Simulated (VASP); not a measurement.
Nb, 2 atoms in the cell. The structure is cubic, space group Fd-3m (No. 227). The conventional cell has a = 5.971 Å, b = 5.971 Å, c = 5.971 Å, α = 90.00°, β = 90.00°, γ = 90.00°. Within 3.4 Å of Nb (site symmetry -43m) lie 4 Nb at 2.59 Å. This isn't the form of Nb at room conditions, which is bcc.

```yaml
Program: VASP 6.6.1
Task: electric field gradients
Functional: PBE
Potentials_or_basis: VASP PAW PBE potentials, release 64 (Nb_sv)
Cutoff: 400 eV
k_mesh: 11 × 11 × 11
Occupations: fermi-dirac, width 0.08 eV
Spin: no spin polarisation
Dipole_correction: no
Further_INCAR_settings: ALGO = Normal; EDIFF = 1e-08; NBANDS = 20
```

Potentials or basis: VASP PAW PBE potentials, release 64 (Nb_sv).

Launch:

```bash
$ cat potpaw_PBE.64/Nb_sv/POTCAR > POTCAR
$ mpirun -np 1 vasp_std > vasp.out
```

Hardware: 1 thread of Intel(R) Xeon(R) Processor (Emerald Rapids), on a shared host.

Q: Estimate the wall time of this run.

A: Wall time 49 s on 1 thread of Intel(R) Xeon(R) Processor (Emerald Rapids), with other jobs on the host, peak memory 0.17 GiB. Counts: scf iterations 15, k points 56.
